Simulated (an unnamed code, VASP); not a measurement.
# Two plane-wave programs on CS2

```
S C
1.0
     3.64579   -2.99431    0.00000
     3.64579    2.99431    0.00000
     0.00000    0.00000    9.85126
S C
4 2
Direct
  0.18152 0.81848 0.88687
  0.31848 0.68152 0.38687
  0.68152 0.31848 0.61313
  0.81848 0.18152 0.11313
  0.50000 0.50000 0.50000
  0.00000 0.00000 0.00000
```

Alike in both runs: task relaxation of cell and atoms; functional LDA; k mesh 6 × 6 × 3; occupations fermi-dirac, width 0.05 eV; no spin polarisation.

|  | VASP | unnamed code |
| --- | --- | --- |
| version | VASP 6.6.1 | unnamed code |
| potentials or method | VASP PAW LDA potentials, release 64 (S, C) | unnamed-code PAW |
| plane-wave cutoff (eV) | 600 | 420 |
| valence electrons in the cell | 32 | 32 |

```csv
,VASP,unnamed code,unnamed code less VASP
"gap on the k mesh at the Fermi level, each at its own relaxed structure (eV)",2.33,2.27,-0.066
relaxed volume (Å³/atom),21.87,21.90,+0.026
relaxed length of the cell vector where the two differ most in proportion (Å),8.718,8.916,+0.1985
```

LDA's correlation is that of Perdew and Zunger in VASP and of Perdew and Wang (1992) in the unnamed code.

Noted on VASP's run: the volume moved by over 15 %. Noted on the unnamed code's run: the volume moved by over 15 %; odd divisions of the mesh miss points on the zone boundary, where band edges often lie, so the gap on the mesh can be too wide; the plane-wave basis is chosen anew once the cell has moved, so the energies of steps on either side of that aren't comparable.

Run times:

|  | VASP | unnamed code |
| --- | --- | --- |
| wall time | not given | 85 s |
| run on | 1 core | 2 threads |
| processor | Intel Xeon Platinum 8488C (Sapphire Rapids) | Intel Xeon at 2.7 GHz |
| launch command | `mpirun -np 1 vasp_std > vasp.out` | `dft run input.yaml --threads 2 --pin off --max-ram 5632MiB --backend cpu --events-out ev --progress --plain --runs-dir out` |

Each run was timed once on a shared host, so it is rough. The unnamed code's time covers its whole relaxation, of 20 steps. The unnamed code was a development build. These times show the scale of the cost.
